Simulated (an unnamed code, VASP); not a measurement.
## One calculation of Ni, two programs

```
CELL_PARAMETERS angstrom
0.00000 1.71246 1.71246
1.71246 0.00000 1.71246
1.71246 1.71246 0.00000
ATOMIC_POSITIONS crystal
Ni 0.00000 0.00000 0.00000
```

Alike in both runs: task single point; functional LDA; k mesh 16 × 16 × 16; occupations fermi-dirac, width 0.03 eV; collinear spin.

|  | VASP | unnamed code |
| --- | --- | --- |
| version | VASP 6.6.1 | unnamed code |
| potentials or method | VASP PAW LDA potentials, release 64 (Ni), cutoff 520 eV | plane waves (420 eV) with PAW, scalar-relativistic |
| valence electrons in the cell | 10 | 18 |

|  | VASP | unnamed code | unnamed code less VASP |
| --- | --- | --- | --- |
| pressure (GPa) | -0.6 | -0.6 | +0.07 |
| net moment per atom (μB) | 0.57 | 0.57 | +0.006 |
| size of the moment on the site where the two differ most (μB) | 0.57 | 0.60 | +0.031 |

LDA's correlation is that of Perdew and Zunger in VASP and of Perdew and Wang (1992) in the unnamed code. Site moments also hang on the region over which each program counts them. VASP's potentials hold 10 valence electrons a cell and the unnamed code's 18, so a difference there can come from the potentials and not from the codes.

Run times:

|  | VASP | unnamed code |
| --- | --- | --- |
| wall time | not given | 2 s |
| run on | 1 core | 2 threads |
| processor | Intel Xeon Platinum 8488C (Sapphire Rapids) | Arm Neoverse V2 |
| launch command | `mpirun -np 1 vasp_std > vasp.out` | `dft run input.yaml --threads 2 --pin off --max-ram 5120MiB --backend cpu --events-out ev --progress --plain --runs-dir out` |

Each time is that of a single run on a host shared with other jobs, which can slow it. A run may also have computed things that aren't shown. The unnamed code was a development build. These times show the scale of the cost.
